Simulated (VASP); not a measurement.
Runs of VASP 6.6.1 on Ni. The structure is that of space group Fddd (No. 70), or close to it. The cells are those of the table. 

| cell | k mesh | gap on the mesh (eV) | pressure (GPa) |
| --- | --- | --- | --- |
| a = 4.509, b = 4.509, c = 2.583 Å, angles 97.9, 97.9, 147.4°, 2 atoms | 17 × 17 × 16 | none | (a) |
| a = 4.342, b = 4.342, c = 2.488 Å, angles 97.9, 97.9, 147.4°, 2 atoms | 25 × 25 × 24 | none | 0.0 |
| a = 4.283, b = 4.283, c = 2.454 Å, angles 97.9, 97.9, 147.4°, 2 atoms | 17 × 17 × 16 | none | 8.6 |
| a = 4.342, b = 4.342, c = 2.488 Å, angles 97.9, 97.9, 147.4°, 2 atoms | 17 × 17 × 16 | none | 0.0 |

Alike in all rows: task single point; level PBE; potentials or basis VASP PAW PBE potentials, release 64 (Ni); no spin polarisation; cutoff (eV) 520; smearing fermi-dirac 0.1 eV.

Estimate the missing entries.

(a) -16.4.

Caveats: the run has no spin polarisation; the cell stands under tension (at least some runs); the cell stands under pressure (at least some runs).

A gap of «none» marks levels without a gap at the run's occupations.

Time and hardware: 4 timed runs behind this (PBE single point; inputs of 2 atoms) took 2.8 to 42 min of wall time each, on one MPI rank of various AMD EPYC and Intel Xeon processors. Launch command: `mpirun -np 1 vasp_std > vasp.out`. The hosts were shared with other jobs, which can slow a run.
